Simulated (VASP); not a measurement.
## La2Cu2Se2O3: single point with LDA

La2Cu2Se2O3:

```
CELL_PARAMETERS angstrom
0.00000 4.09468 0.00000
4.09468 0.00000 0.00000
2.04734 2.04734 -9.26848
ATOMIC_POSITIONS crystal
La 0.68344 0.68344 0.63312
La 0.31656 0.31656 0.36688
Cu 0.00000 0.50000 0.00000
Cu 0.50000 0.00000 0.00000
O 0.25000 0.75000 0.50000
O 0.75000 0.25000 0.50000
O 0.50000 0.50000 0.00000
Se 0.09516 0.09516 0.80968
Se 0.90484 0.90484 0.19032
```

| Quantity | Value |
| --- | --- |
| Program | VASP 6.6.1 |
| Task | single point |
| Functional | LDA |
| Potentials or basis | VASP PAW LDA potentials, release 64 (La, Cu, O, Se) |
| Cutoff | 520 eV |
| k mesh | 5 × 5 × 5 |
| Occupations | fermi-dirac, width 0.1 eV |
| Spin | no spin polarisation |

| Item | Value |
| --- | --- |
| Pressure | -8.7 GPa |
| Largest force | 0.345 eV/Å |
| Band gap on the k mesh | zero (bands 37 and 38 overlap by 0.50 eV) |

Forces in eV/Å, atoms in the order of the input:
```
La   0.000  0.000  0.278
La   0.000  0.000 -0.278
Cu   0.000  0.000  0.000
Cu   0.000  0.000  0.000
O    0.000  0.000  0.000
O    0.000  0.000  0.000
O    0.000  0.000  0.000
Se   0.000  0.000 -0.345
Se   0.000  0.000  0.345
```

Stress tensor (GPa, compression positive):
```
-8.98  0.00  0.00
 0.00 -8.98  0.00
 0.00  0.00 -8.15
```

Levels at points of the mesh, in eV from the Fermi level:
| k point | band 34 | band 35 | band 36 | band 37 | band 38 | band 39 | band 40 | band 41 |
| --- | --- | --- | --- | --- | --- | --- | --- | --- |
| (0.00, 0.00, 0.00) | -0.90 | -0.90 | -0.50 | -0.07 | -0.07 | 2.21 | 2.50 | 2.80 |

Run time: 7.2 min on 1 thread of Intel(R) Xeon(R) Platinum 8488C (Sapphire Rapids), with other jobs on the host, peak memory 0.29 GiB.

Caveat: the cell stands under tension; semilocal functionals underestimate gaps, and a narrow one can read as zero; spin-orbit coupling is left out, which moves the levels of the heavy elements; semilocal functionals often make such compounds metallic where correlation or magnetic order opens a gap, which also shifts bond lengths. With open d or f shells a metallic result of LDA can be an artefact of self-interaction; +U or a hybrid may open a gap.
